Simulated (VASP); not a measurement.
Here is a VASP 6.6.1 calculation.

INCAR

```
PREC = Accurate
ENCUT = 520
EDIFF = 1E-7
ISMEAR = 0
SIGMA = 0.1
LREAL = False
LASPH = True
NELM = 80
ALGO = Normal
ISIF = 2
LWAVE = False
LCHARG = True
GGA = PE
LELF = True
LVHAR = True
NBANDS = 24
```

KPOINTS

```
regular mesh
0
Gamma
  6 6 4
```

POSCAR

```
SnTe3
1.0
    6.0066941125      0.0000000000      0.0000000000
   -3.0033470562      5.2019496942      0.0000000000
    0.0000000000      0.0000000000      4.4085094954
Sn Te
1 3
Direct
    0.0000000000      0.0000000000      0.8167077115
    0.6000298148      0.0000000000      0.3181488528
    0.0000000000      0.6000298148      0.3181488528
    0.3999701852      0.3999701852      0.3181488528
```

Potentials or basis: VASP PAW PBE potentials, release 64 (Sn_d, Te).

Launch:

```sh
$ cat potpaw_PBE.64/Sn_d/POTCAR potpaw_PBE.64/Te/POTCAR > POTCAR
$ mpirun -np 1 vasp_std > vasp.out
```

Predict the largest force.

0.005 eV/Å.

What does it give for the pressure?

0.0 GPa.

What does it give for the band gap on the k mesh?

Zero (bands 16 and 17 overlap by 0.95 eV).

Forces on the atoms (eV/Å):
```
Sn   0.000  0.000  0.005
Te   0.001  0.000 -0.002
Te  -0.001  0.001 -0.002
Te  -0.001 -0.001 -0.002
```

Caveat: spin-orbit coupling is left out, which moves the levels of the heavy elements.

Cost: the PBE single point behind this (4 atoms in its input) took 85 s of wall time on one MPI rank of Intel Xeon 8259CL. The host was shared with other jobs.
